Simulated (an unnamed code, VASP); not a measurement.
**Two plane-wave programs on Zr7B**

The input INCAR:

```
ALGO = Fast ; EDIFF = 1E-6
EDIFFG = -0.08 ; ENCUT = 600
GGA = PE ; IBRION = 2
ISIF = 3 ; ISMEAR = 0
LASPH = T ; LCHARG = F
LREAL = F ; LWAVE = F
NELM = 100 ; NSW = 36
PREC = Accurate ; SIGMA = 0.2
```

Contents of KPOINTS:

```
k-points
0
Gamma
  3 3 3
```

Contents of POSCAR:

```
Zr7B
1.0
    3.4417241900      1.9870803900      3.1164553800
   -3.4417241900      1.9870803900      3.1164553800
    0.0000000000     -3.9741607800      3.1164553800
Zr B
7 1
Direct
    0.1698804300      0.5213641900      0.1752641000
    0.1752641000      0.1698804300      0.5213641900
    0.5213641900      0.1752641000      0.1698804300
    0.8247359000      0.4786358100      0.8301195700
    0.4786358100      0.8301195700      0.8247359000
    0.8301195700      0.8247359000      0.4786358100
    0.0000000000      0.0000000000      0.0000000000
    0.5000000000      0.5000000000      0.5000000000
```

Input for the unnamed code:

```yaml
crystal:
  lattice:
    - [3.44172419, 1.98708039, 3.11645538]
    - [-3.44172419, 1.98708039, 3.11645538]
    - [0.0, -3.97416078, 3.11645538]
  atoms:
    - { symbol: Zr, position: [0.16988043, 0.52136419, 0.1752641] }
    - { symbol: Zr, position: [0.1752641, 0.16988043, 0.52136419] }
    - { symbol: Zr, position: [0.52136419, 0.1752641, 0.16988043] }
    - { symbol: Zr, position: [0.8247359, 0.47863581, 0.83011957] }
    - { symbol: Zr, position: [0.47863581, 0.83011957, 0.8247359] }
    - { symbol: Zr, position: [0.83011957, 0.8247359, 0.47863581] }
    - { symbol: Zr, position: [0.0, 0.0, 0.0] }
    - { symbol: B, position: [0.5, 0.5, 0.5] }
basis:
  ecutwfc: 420
kpoints:
  mp_grid: { grid: [3, 3, 3] }
hamiltonian:
  xc: pbe
scf:
  occupations: { method: gaussian, width: 0.2 }
  lower_state_search: "off"
output:
  forces: true
  stress: true
  eigenvalues: true
relax:
  adjacent_minimum: "off"
  f_tol: 0.08
  max_steps: 16
  cell: { stress_tol: 0.8 }
```

Alike in both runs: task relaxation of cell and atoms; functional PBE; k mesh 3 × 3 × 3; occupations gaussian, width 0.2 eV; no spin polarisation.

```csv
,VASP,unnamed code
version,VASP 6.6.1,unnamed code
potentials or method,"VASP PAW PBE potentials, release 64 (Zr_sv, B), cutoff 600 eV","scalar-relativistic, plane waves, PAW"
valence electrons in the cell,87,87
```

VASP gave:

- gap on the k mesh at the Fermi level, each at its own relaxed structure (eV): none
- relaxed volume (Å³/atom): 22.21
- relaxed cell length with the largest relative difference (Å): 5.750

Problem. Estimate the unnamed code's values.

Solution. gap on the k mesh at the Fermi level, each at its own relaxed structure (eV): none; relaxed volume (Å³/atom): 22.30; relaxed cell length with the largest relative difference (Å): 5.731.

A gap of «none» marks a metal or a gap that the smearing closes.

The k mesh is coarse, so the values compare programs but aren't converged. Noted on VASP's run: the volume moved by over 15 %.

Run times:

|  | unnamed code | VASP |
| --- | --- | --- |
| wall time | 72 s | not given |
| run on | 1 thread | 1 core |
| processor | Intel Xeon at 2.7 GHz | Intel Xeon 6975P-C (Granite Rapids) |
| launch command | `dft run input.yaml --threads 1 --pin off --max-ram 2560MiB --backend cpu --events-out ev --progress --plain --runs-dir out` | `mpirun -np 1 vasp_std > vasp.out` |

Each time is that of a single run on a host shared with other jobs, which can slow it. The unnamed code's time covers its whole relaxation, of 11 steps. The unnamed code was a development build.
